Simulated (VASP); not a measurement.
Wanted: the native input for a VASP 6.6.1 run.

```
Task                   : relaxation of cell and atoms
Functional             : PBE
Potentials or basis    : VASP PAW PBE potentials, release 64 (Cr_pv)
Cutoff                 : 500 eV
k mesh                 : 10 × 10 × 10
Occupations            : gaussian, width 0.1 eV
Spin                   : no spin polarisation
Dipole correction      : no
Further INCAR settings : ALGO = Normal; EDIFF = 1e-07; IBRION = 2; EDIFFG = -0.05; NSW = 100; ISIF = 3
```

The structure of Cr lies in POSCAR:

```
Cr
1.0
   -1.4000000000      1.4000000000      1.4000000000
    1.4000000000     -1.4000000000      1.4000000000
    1.4000000000      1.4000000000     -1.4000000000
Cr
1
Direct
    0.0000000000      0.0000000000      0.0000000000
```

The input as run:

INCAR

```
PREC = Accurate ; ENCUT = 500
EDIFF = 1E-7 ; ISMEAR = 0
SIGMA = 0.1 ; LREAL = F
LASPH = T ; NELM = 120
ALGO = Normal ; ISIF = 3
LWAVE = F ; LCHARG = F
GGA = PE ; IBRION = 2
NSW = 100 ; EDIFFG = -0.05
GGA_COMPAT = F ; NELMIN = 4
```

KPOINTS

```
regular mesh
0
Gamma
  10 10 10
```

Potentials or basis: VASP PAW PBE potentials, release 64 (Cr_pv).

Launch:

```sh
$ cat potpaw_PBE.64/Cr_pv/POTCAR > POTCAR
$ mpirun -np 1 vasp_std > vasp.out
```

It gave:

```
Relaxed volume                         : 11.55 Å³/atom
Relaxed cell                           : a = 2.466 Å, b = 2.466 Å, c = 2.466 Å, α = 109.47°, β = 109.47°, γ = 109.47°
Space group after relaxing (to 0.05 Å) : Im-3m (No. 229)
Energy gained by relaxing              : 24.0 meV/atom
Ionic steps                            : 3
Pressure after relaxing                : -0.4 GPa
Band gap on the k mesh                 : zero (band 6 reaches 13.39 eV, above the bottom of band 7 at 10.04 eV)
```

Caveat: the run has no spin polarisation.

Run time: 8.1 s on 1 thread of Intel Xeon 6975P-C, on a shared host, peak memory 0.12 GiB.
